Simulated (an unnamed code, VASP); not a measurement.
Ti2BN3: VASP beside the unnamed code

INCAR

```
ALGO = Normal
EDIFF = 1E-6
EDIFFG = -0.04
ENCUT = 600
GGA = PE
IBRION = 2
ISIF = 3
ISMEAR = 0
ISPIN = 2
LASPH = True
LCHARG = False
LMAXMIX = 4
LORBIT = 11
LREAL = False
LWAVE = False
MAGMOM = 1 1 0 0 0 0
NELM = 150
NSW = 90
PREC = Accurate
SIGMA = 0.1
```

KPOINTS

```
k-points
0
Gamma
  6 6 4
```

The input POSCAR:

```
Ti2BN3
1.0
    3.1157421200      0.0000000000      0.0000000000
   -1.5578710600      2.6983118300      0.0000000000
    0.0000000000      0.0000000000      7.4414752600
Ti B N
2 1 3
Direct
    0.3333333300      0.6666666700      0.6755830000
    0.6666666700      0.3333333300      0.3244170000
    0.0000000000      0.0000000000      0.0000000000
    0.0000000000      0.0000000000      0.5000000000
    0.3333333300      0.6666666700      0.1780850000
    0.6666666700      0.3333333300      0.8219150000
```

Input for the unnamed code:

```yaml
crystal:
  lattice:
    - [3.11574212, 0.0, 0.0]
    - [-1.55787106, 2.69831183, 0.0]
    - [0.0, 0.0, 7.44147526]
  atoms:
    - { symbol: Ti, position: [0.33333333, 0.66666667, 0.675583], spin: 1.0 }
    - { symbol: Ti, position: [0.66666667, 0.33333333, 0.324417], spin: 1.0 }
    - { symbol: B, position: [0.0, 0.0, 0.0] }
    - { symbol: "N", position: [0.0, 0.0, 0.5] }
    - { symbol: "N", position: [0.33333333, 0.66666667, 0.178085] }
    - { symbol: "N", position: [0.66666667, 0.33333333, 0.821915] }
basis:
  ecutwfc: 420
kpoints:
  mp_grid: { grid: [6, 6, 4] }
hamiltonian:
  xc: pbe
scf:
  occupations: { method: gaussian, width: 0.1 }
  lower_state_search: "off"
output:
  forces: true
  stress: true
  eigenvalues: true
  populations: true
magnetization:
  spin_polarized: true
relax:
  adjacent_minimum: "off"
  f_tol: 0.04
  max_steps: 70
  cell: { stress_tol: 0.4 }
```

Change from the starting cell: species swapped into the Zr3HC2 type (P-3m1, No. 164).

Alike in both runs: task relaxation of cell and atoms; functional PBE; k mesh 6 × 6 × 4; occupations gaussian, width 0.1 eV; collinear spin.

|  | VASP | unnamed code |
| --- | --- | --- |
| version | VASP 6.6.1 | unnamed code |
| potentials or method | VASP PAW PBE potentials, release 64 (Ti_sv, B, N), cutoff 600 eV | scalar-relativistic, plane waves, PAW |
| valence electrons in the cell | 42 | 42 |

```tsv
	VASP	unnamed code	unnamed code less VASP
gap on the k mesh at the Fermi level, each at its own relaxed structure (eV)	none	none	-
net moment per atom (μB)	0.00	0.00	0.000
relaxed volume (Å³/atom)	8.31	8.31	-0.002
relaxed cell length with the largest relative difference (Å)	2.844	2.844	-0.0005
```

A gap of «none» marks a metal or a gap that the smearing closes. The unnamed code's warnings: seeded moment not kept.

The k mesh is coarse, so the values compare programs but aren't converged. Noted on VASP's run: the volume moved by over 15 %.

Cost of the runs:

|  | VASP | unnamed code |
| --- | --- | --- |
| wall time | not given | 34 s |
| run on | 1 core | 1 thread |
| processor | Intel Xeon 6975P-C (Granite Rapids) | Intel Xeon 6975P-C (Granite Rapids) |
| launch command | `mpirun -np 1 vasp_std > vasp.out` | `dft run input.yaml --threads 1 --pin off --max-ram 2560MiB --backend cpu --events-out ev --progress --plain --runs-dir out` |

Each time is that of a single run on a host shared with other jobs, which can slow it. The unnamed code's time covers its whole relaxation, of 10 steps. The unnamed code was a development build. These times show the scale of the cost.
